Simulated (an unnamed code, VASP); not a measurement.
**Mg5O: VASP beside the unnamed code**

```
Mg O
1.0
     5.65468    0.00000    0.00000
    -2.82734    4.89710    0.00000
     0.00000    0.00000    6.73559
Mg O
5 1
Direct
  0.00000 0.00000 0.71272
  0.00000 0.00000 0.28728
  0.50000 0.00000 0.00000
  0.00000 0.50000 0.00000
  0.50000 0.50000 0.00000
  0.00000 0.00000 0.00000
```

Alike in both runs: functional PBE; k mesh 6 × 6 × 4; occupations gaussian, width 0.1 eV; no spin polarisation.

The unnamed code relaxed the structure, and its values are those at the end. VASP's run is a single point on that final structure, the one shown.

```csv
,VASP,unnamed code
version,VASP 6.6.1,unnamed code
potentials or method,"VASP PAW PBE potentials, release 64 (Mg, O)","scalar-relativistic, plane waves, PAW"
plane-wave cutoff (eV),520,420
valence electrons in the cell,16,56
```

```tsv
	VASP	unnamed code	unnamed code less VASP
gap on the k mesh at the Fermi level (eV)	none	none	-
pressure (GPa)	0.0	0.0	+0.07
rms of the force components (eV/Å)	0.005	0.005	+0.0005
```

A gap of «none» marks a metal or a gap that the smearing closes. VASP's potentials hold 16 valence electrons a cell and the unnamed code's 56, so a difference there can come from the potentials and not from the codes.

Time and hardware:

|  | VASP | unnamed code |
| --- | --- | --- |
| wall time | not given | 55 s |
| run on | 1 core | 1 thread |
| processor | Intel Xeon 6975P-C (Granite Rapids) | Intel Xeon Platinum 8259CL (Skylake/Cascade Lake) |
| launch command | `mpirun -np 1 vasp_std > vasp.out` | `dft run input.yaml --threads 1 --pin off --max-ram 2560MiB --backend cpu --events-out ev --progress --plain --runs-dir out` |

Each run was timed once on a host shared with other jobs, which can slow it. The unnamed code's time covers its whole relaxation, of 11 steps. The unnamed code was a development build. These times show the scale of the cost.
